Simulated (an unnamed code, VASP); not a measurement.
This is a calculation of Au for VASP 6.6.1.

The input POSCAR:

```
Au
1.0
    1.3824996368     -2.5037564861      0.0000000000
    1.3824996368      2.5037564861      0.0000000000
    0.0000000000      0.0000000000      4.7932809775
Au
2
Direct
    0.3346720300      0.6653279700      0.2500000000
    0.6653279700      0.3346720300      0.7500000000
```

Contents of INCAR.step1:

```
SYSTEM = Au
PREC     = Accurate       ! precision mode
ENCUT    = 590            ! plane-wave cutoff, eV
ISMEAR   = -1             ! smearing method
SIGMA    = 0.05           ! smearing width, eV
LREAL    = .FALSE.        ! projectors in reciprocal space
LASPH    = .TRUE.         ! aspherical terms in the spheres
NELM     = 120            ! most SCF steps
NBANDS   = 26             ! bands
GGA      = PE             ! functional
ALGO     = Normal         ! electronic algorithm
EDIFF    = 1E-5           ! SCF threshold, eV
LWAVE    = .TRUE.         ! write WAVECAR
LCHARG   = .FALSE.        ! write CHGCAR
GGA_COMPAT= .FALSE.
```

INCAR.step2

```
SYSTEM = Au
PREC     = Accurate       ! precision mode
ENCUT    = 590            ! plane-wave cutoff, eV
EDIFF    = 1E-6           ! SCF threshold, eV
ISMEAR   = -1             ! smearing method
SIGMA    = 0.05           ! smearing width, eV
LREAL    = .FALSE.        ! projectors in reciprocal space
LASPH    = .TRUE.         ! aspherical terms in the spheres
NELM     = 120            ! most SCF steps
ALGO     = Normal         ! electronic algorithm
ISIF     = 2              ! what is computed and relaxed
LWAVE    = .FALSE.        ! write WAVECAR
LCHARG   = .FALSE.        ! write CHGCAR
METAGGA  = R2SCAN         ! meta-GGA
LMIXTAU  = .TRUE.       
NBANDS   = 26             ! bands
ISTART   = 1            
GGA_COMPAT= .FALSE.
```

File KPOINTS:

```
Automatic mesh
0
G
  11 11 6
  0 0 0
```

Potentials or basis: VASP PAW PBE potentials, release 64 (Au_sv_GW).

Launch:

```sh
$ cat potpaw_PBE.64/Au_sv_GW/POTCAR > POTCAR
$ cp INCAR.step1 INCAR
$ mpirun -np 1 vasp_std > vasp.out
$ cp INCAR.step2 INCAR
$ mpirun -np 1 vasp_std > vasp.out
```

Q: Translate it to the unnamed code. Potentials there: unnamed-code PAW.

A: As run (the cutoff follows the program's own potentials):

Contents of input.yaml:

```yaml
crystal:
  lattice:
    - [1.3824996368, -2.5037564861, 0.0]
    - [1.3824996368, 2.5037564861, 0.0]
    - [0.0, 0.0, 4.7932809775]
  atoms:
    - { symbol: Au, position: [0.33467203, 0.66532797, 0.25] }
    - { symbol: Au, position: [0.66532797, 0.33467203, 0.75] }
hamiltonian:
  xc: r2scan
  pseudopotentials: { kind: paw }
kpoints:
  mp_grid: { grid: [11, 11, 6] }
scf:
  occupations: { method: fermi_dirac, width: 0.05 }
output:
  forces: true
  stress: true
  eigenvalues: true
```

Potentials or basis: unnamed-code PAW.

The run is started by

```sh
$ dft run input.yaml --threads 2 --pin off --max-ram 5632MiB --backend cpu --events-out ev --progress --plain --runs-dir out
```

Both were run:

|  | VASP | unnamed code | unnamed code less VASP |
| --- | --- | --- | --- |
| gap on the k mesh at the Fermi level (eV) | none | none | - |
| pressure (GPa) | 10.6 | 10.7 | +0.08 |
| traceless stress, the component that is largest in VASP (GPa) | 3.90 | 3.92 | +0.020 |
| rms of the force components (eV/Å) | 0.022 | 0.023 | +0.0006 |

VASP's potentials were made for PBE, not for r2SCAN. Atom by atom the forces differ by 0.001 eV/Å (rms over components). A gap of «none» marks a metal or a gap that the smearing closes. With one functional, cell and mesh, what is left measures potentials, basis and numerics.

Neither program's run includes spin-orbit coupling.

Time and hardware:

- unnamed code: 6.2 s of wall time on 2 threads of an Arm Neoverse V2, started by `dft run input.yaml --threads 2 --pin off --max-ram 5632MiB --backend cpu --events-out ev --progress --plain --runs-dir out`.

Each run was timed once on a host shared with other jobs, which can slow it. A time includes anything else that the run computed. The unnamed code was a development build.
